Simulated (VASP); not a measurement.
Here is a VASP 6.6.1 calculation.

The input INCAR:

```
PREC = Accurate
ENCUT = 500
EDIFF = 1E-7
ISMEAR = -1
SIGMA = 0.1
LREAL = False
LASPH = True
NELM = 120
ALGO = Normal
ISIF = 3
LWAVE = False
LCHARG = False
GGA = PS
IBRION = 2
NSW = 60
EDIFFG = -0.005
PSTRESS = 2500.0
GGA_COMPAT = False
NELMIN = 4
```

The input KPOINTS:

```
Automatic mesh
0
Gamma
  19 19 19
```

POSCAR

```
Pt
1.0
    0.0000000000      1.7417944395      1.7417944395
    1.7417944395      0.0000000000      1.7417944395
    1.7417944395      1.7417944395      0.0000000000
Pt
1
Direct
    0.0000000000      0.0000000000      0.0000000000
```

Potentials or basis: VASP PAW PBE potentials, release 64 (Pt).

Run with:

```console
$ cat potpaw_PBE.64/Pt/POTCAR > POTCAR
$ mpirun -np 1 vasp_std > vasp.out
```

Problem. What does it give for the space group after relaxing (to 0.1 Å)?

Solution. Fm-3m (No. 225).

Problem. Predict the relaxed volume.

Solution. 10.62 Å³/atom.

Final structure:
```cif
data_structure
_symmetry_space_group_name_H-M 'P 1'
_symmetry_Int_Tables_number 1
_cell_length_a 2.4670
_cell_length_b 2.4670
_cell_length_c 2.4670
_cell_angle_alpha 60.000
_cell_angle_beta 60.000
_cell_angle_gamma 60.000
_cell_volume 10.62
loop_
_atom_site_label
_atom_site_type_symbol
_atom_site_fract_x
_atom_site_fract_y
_atom_site_fract_z
_atom_site_occupancy
Pt1 Pt 0.00000 0.00000 0.00000 1
```

Caveat: the cell is relaxed towards a set pressure, so the run minimises the enthalpy, not the energy; the PAW data sets were made with another functional, which shifts forces and pressure a little.

Run time: the PBEsol cell relaxation behind this needed 34 s of wall time on one MPI rank of Intel Xeon (Emerald Rapids). The host was shared with other jobs.
